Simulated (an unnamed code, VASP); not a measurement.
Mo11W in VASP and in the unnamed code

File INCAR:

```
  ALGO = Normal
  EDIFF = 1E-6
  ENCUT = 400
  GGA = PE
  GGA_COMPAT = F
  ISIF = 2
  ISMEAR = 1
  LASPH = T
  LCHARG = F
  LREAL = F
  LWAVE = F
  NBANDS = 96
  NELM = 120
  PREC = Accurate
  SIGMA = 0.05
```

File KPOINTS:

```
k-points
0
Gamma
  1 2 2
```

File POSCAR:

```
Mo11W
1.0
   -4.7202600000      4.7202600000      4.7202600000
    3.1468400000     -3.1468400000      3.1468400000
    3.1468400000      3.1468400000     -3.1468400000
W Mo
1 11
Direct
    0.0000000000      0.0000000000      0.0000000000
    0.0000000000      0.0000000000      0.5000000000
    0.0000000000      0.5000000000      0.0000000000
    0.0000000000      0.5000000000      0.5000000000
    0.3333333333      0.0000000000      0.0000000000
    0.3333333333      0.0000000000      0.5000000000
    0.3333333333      0.5000000000      0.0000000000
    0.3333333333      0.5000000000      0.5000000000
    0.6666666667      0.0000000000      0.0000000000
    0.6666666667      0.0000000000      0.5000000000
    0.6666666667      0.5000000000      0.0000000000
    0.6666666667      0.5000000000      0.5000000000
```

Input for the unnamed code:

```yaml
crystal:
  lattice:
    - [-1.57342, 1.57342, 1.57342]
    - [1.57342, -1.57342, 1.57342]
    - [1.57342, 1.57342, -1.57342]
  atoms:
    - { symbol: Mo, position: [0.0, 0.0, 0.0] }
  supercell: [3, 2, 2]
  defects:
    - { substitution: { at: 0, symbol: W } }
basis:
  ecutwfc: 550.0
kpoints:
  mp_grid:
    grid: [1, 2, 2]
hamiltonian:
  xc: pbe
  pseudopotentials:
    kind: paw
scf:
  max_iter: 60
  occupations:
    method: cold
    width: 0.05
output:
  forces: true
  eigenvalues: true
```

Alike in both runs: task single point; functional PBE; k mesh 1 × 2 × 2; no spin polarisation.

|  | VASP | unnamed code |
| --- | --- | --- |
| version | VASP 6.6.1 | unnamed code |
| potentials or method | VASP PAW PBE potentials, release 64 (W_sv, Mo_sv), cutoff 400 eV | plane waves, PAW |
| occupations | methfessel-paxton of order 1, width 0.05 eV | cold, width 0.05 eV |
| valence electrons in the cell | 168 | 168 |

```tsv
	VASP	unnamed code	unnamed code less VASP
gap on the k mesh at the Fermi level (eV)	none	none	-
rms of the force components (eV/Å)	0.016	0.015	-0.0014
```

Atom by atom the forces differ by 0.002 eV/Å (rms over components). A gap of «none» marks a metal or a gap that the smearing closes.

The k mesh is coarse, so the values compare programs but aren't converged. Neither program's run includes spin-orbit coupling.
